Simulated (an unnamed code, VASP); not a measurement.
# One calculation of Si2W, two programs

```xyz
9
Lattice="4.5118 0.0000 0.0000 -2.2559 3.9073 0.0000 0.0000 0.0000 6.6833" Properties=species:S:1:pos:R:3 pbc="T T T"
Si    2.2559    2.7919    3.3416
Si   -1.2899    3.3496    5.5694
Si    1.2899    3.3496    1.1139
Si    0.0000    1.1154    3.3416
Si    3.5458    0.5577    5.5694
Si    0.9660    0.5577    1.1139
W    -1.1279    1.9537    1.1139
W     1.1279    1.9537    5.5694
W     2.2559    0.0000    3.3416
```

Alike in both runs: task single point; functional LDA; k mesh 9 × 9 × 6; occupations gaussian, width 0.03 eV; no spin polarisation.

```csv
,VASP,unnamed code
version,VASP 6.6.1,unnamed code
potentials or method,"VASP PAW LDA potentials, release 64 (Si, W_sv), cutoff 520 eV","scalar-relativistic, plane waves, PAW"
valence electrons in the cell,66,66
```

|  | VASP | unnamed code | unnamed code less VASP |
| --- | --- | --- | --- |
| gap on the k mesh at the Fermi level (eV) | none | none | - |
| pressure (GPa) | 5.7 | 5.0 | -0.67 |
| traceless stress, the component that is largest in VASP (GPa) | -10.37 | -10.26 | +0.109 |
| rms of the force components (eV/Å) | 1.891 | 1.891 | +0.0003 |

LDA's correlation is that of Perdew and Zunger in VASP and of Perdew and Wang (1992) in the unnamed code. Atom by atom the forces differ by 0.000 eV/Å (rms over components). A gap of «none» marks a metal or a gap that the smearing closes.

Spin-orbit coupling is off throughout.

Run times:

- unnamed code: 11 s of wall time on 4 threads of an Arm Neoverse N1, started by `dft run input.yaml --threads 4 --pin off --max-ram 8192MiB --backend cpu --events-out ev --progress --plain --runs-dir out`.

Each run was timed once on a host shared with other jobs, which can slow it. A time includes anything else that the run computed. The unnamed code was a development build. These times show the scale of the cost.
